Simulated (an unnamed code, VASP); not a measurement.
# Two plane-wave programs on Rb4O

```xyz
5
Lattice="-4.5443 4.5443 4.5443 4.5443 -4.5443 4.5443 4.5443 4.5443 -4.5443" Properties=species:S:1:pos:R:3 pbc="T T T"
Rb    3.0668   -3.0668    3.0668
Rb    1.4775    1.4775    1.4775
Rb    3.0668    3.0668   -3.0668
Rb   -3.0668    3.0668    3.0668
O     0.0000    0.0000    0.0000
```

Alike in both runs: functional PBE; k mesh 6 × 6 × 6; occupations gaussian, width 0.1 eV; no spin polarisation.

The unnamed code relaxed the structure, and its values are those at the end. VASP's run is a single point on that final structure, the one shown.

|  | VASP | unnamed code |
| --- | --- | --- |
| version | VASP 6.6.1 | unnamed code |
| potentials or method | VASP PAW PBE potentials, release 64 (Rb_sv, O) | scalar-relativistic, plane waves, PAW |
| plane-wave cutoff (eV) | 520 | 420 |
| valence electrons in the cell | 42 | 42 |

|  | VASP | unnamed code | unnamed code less VASP |
| --- | --- | --- | --- |
| gap on the k mesh at the Fermi level (eV) | none | none | - |
| pressure (GPa) | -0.1 | -0.1 | -0.02 |
| rms of the force components (eV/Å) | 0.012 | 0.002 | -0.0096 |

A gap of «none» marks a metal or a gap that the smearing closes. The unnamed code's warnings: stress scf threshold loose.

Time and hardware:

|  | unnamed code | VASP |
| --- | --- | --- |
| wall time | 75 s | not given |
| run on | 1 thread | 1 core |
| processor | Arm Neoverse N1 | Intel Xeon Platinum 8488C (Sapphire Rapids) |
| launch command | `dft run input.yaml --threads 1 --pin off --max-ram 2560MiB --backend cpu --events-out ev --progress --plain --runs-dir out` | `mpirun -np 1 vasp_std > vasp.out` |

Each time is that of a single run on a shared host, so it is rough. The unnamed code's time covers its whole relaxation, of 3 steps. The unnamed code was a development build.
